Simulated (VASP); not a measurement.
Input of a VASP 6.6.1 run:

Contents of INCAR:

```
SYSTEM = Au
PREC     = Accurate       ! precision mode
ENCUT    = 400            ! plane-wave cutoff, eV
EDIFF    = 1E-6           ! SCF threshold, eV
ISMEAR   = -1             ! smearing method
SIGMA    = 0.05           ! smearing width, eV
LREAL    = .False.        ! projectors in reciprocal space
LASPH    = .True.         ! aspherical terms in the spheres
NELM     = 120            ! most SCF steps
ALGO     = Normal         ! electronic algorithm
ISIF     = 2              ! what is computed and relaxed
LWAVE    = .False.        ! write WAVECAR
LCHARG   = .False.        ! write CHGCAR
GGA      = PS             ! functional
NBANDS   = 48             ! bands
GGA_COMPAT= .False.
```

Contents of KPOINTS:

```
Automatic mesh
0
Gamma
  2 2 2
  0 0 0
```

POSCAR

```
Au
1.0
    0.0000000000      4.0700000000      4.0700000000
    4.0700000000      0.0000000000      4.0700000000
    4.0700000000      4.0700000000      0.0000000000
Au
7
Direct
   -0.0220796069      0.0221076167      0.4284857494
    0.0211819410      0.5542615479     -0.0338642506
    0.0017273956      0.4990121622      0.4893981572
    0.5009136364     -0.0017917690     -0.0098568796
    0.4459884521     -0.0212181818      0.5413901720
    0.5495367322      0.4504328010      0.0098760442
    0.5027314496      0.4971958231      0.4912378378
```

Potentials or basis: VASP PAW PBE potentials, release 64 (Au).

Run with:

```bash
$ cat potpaw_PBE.64/Au/POTCAR > POTCAR
$ mpirun -np 1 vasp_std > vasp.out
```

Task: Predict the largest force.

Result: 0.453 eV/Å.

Task: Predict the band gap on the k mesh.

Result: Zero (an odd number of electrons rules out a gap without spin polarisation).

Task: Predict the pressure.

Result: -5.4 GPa.

Stress tensor (GPa, compression positive):
```
-4.06 -0.39 -0.01
-0.39 -6.09  0.00
-0.01  0.00 -6.00
```

Caveat: the k points lie up to 0.67 Å⁻¹ apart, too coarse for converged energies and pressures of a metal; the PAW data sets were made with another functional, which shifts forces and pressure a little; spin-orbit coupling is left out, which moves the levels of the heavy elements.

Run time: the PBEsol single point behind this (7 atoms in its input) took 49 s on one MPI rank of Intel Xeon 8481C. The host was shared with other jobs.
